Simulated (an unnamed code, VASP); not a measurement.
## One calculation of Tl2Ag2PdCl8, two programs

```xyz
13
Lattice="5.6612 3.3534 0.0000 5.6612 -3.3534 0.0000 3.2163 0.0000 -9.1739" Properties=species:S:1:pos:R:3 pbc="T T T"
Cl   12.3430    0.0000   -6.1321
Cl    2.1956    0.0000   -3.0419
Cl    5.5832    0.0000   -4.5591
Cl    8.9554    0.0000   -4.6149
Cl    9.6383    1.7740   -7.6928
Cl    4.9004    1.7740   -1.4812
Cl    4.9004   -1.7740   -1.4812
Cl    9.6383   -1.7740   -7.6928
Tl    6.9481    0.0000   -7.2949
Tl    7.5905    0.0000   -1.8790
Pd    0.0000    0.0000    0.0000
Ag    3.3389    0.0000   -5.3850
Ag   11.1997    0.0000   -3.7890
```

Alike in both runs: functional r2SCAN; k mesh 4 × 4 × 2; no spin polarisation.

The unnamed code relaxed the structure, and its values are those at the end. VASP's run is a single point on that final structure, the one shown.

|  | VASP | unnamed code |
| --- | --- | --- |
| version | VASP 6.6.1 | unnamed code |
| potentials or method | VASP PAW PBE potentials, release 64 (Cl, Tl_d, Pd, Ag) | PAW plane waves |
| plane-wave cutoff (eV) | 550 | 500 |
| occupations | fermi-dirac, width 0.1 eV | fermi-dirac |
| valence electrons in the cell | 114 | 138 |

|  | VASP | unnamed code | unnamed code less VASP |
| --- | --- | --- | --- |
| pressure (GPa) | -0.5 | -0.4 | +0.11 |
| rms of the force components (eV/Å) | 0.010 | 0.004 | -0.0063 |

VASP's potentials were made for PBE, not for r2SCAN. VASP's potentials hold 114 valence electrons a cell and the unnamed code's 138, so a difference there can come from the potentials and not from the codes. The unnamed code's warnings: stress scf threshold loose.

Neither program's run includes spin-orbit coupling.

Time and hardware:

|  | unnamed code | VASP |
| --- | --- | --- |
| wall time | 7.4 min | not given |
| run on | 2 threads | 1 core |
| processor | Arm Neoverse V1 | Intel Xeon 6975P-C (Granite Rapids) |
| launch command | `dft run input.yaml --threads 2 --pin off --max-ram 2560MiB --backend cpu --events-out ev --progress --plain --runs-dir out` | `mpirun -np 1 vasp_std > vasp.out` |

Each time is that of a single run on a shared host, so it is rough. The unnamed code's time covers its whole relaxation, of 11 steps. The unnamed code was a development build. These times show the scale of the cost.
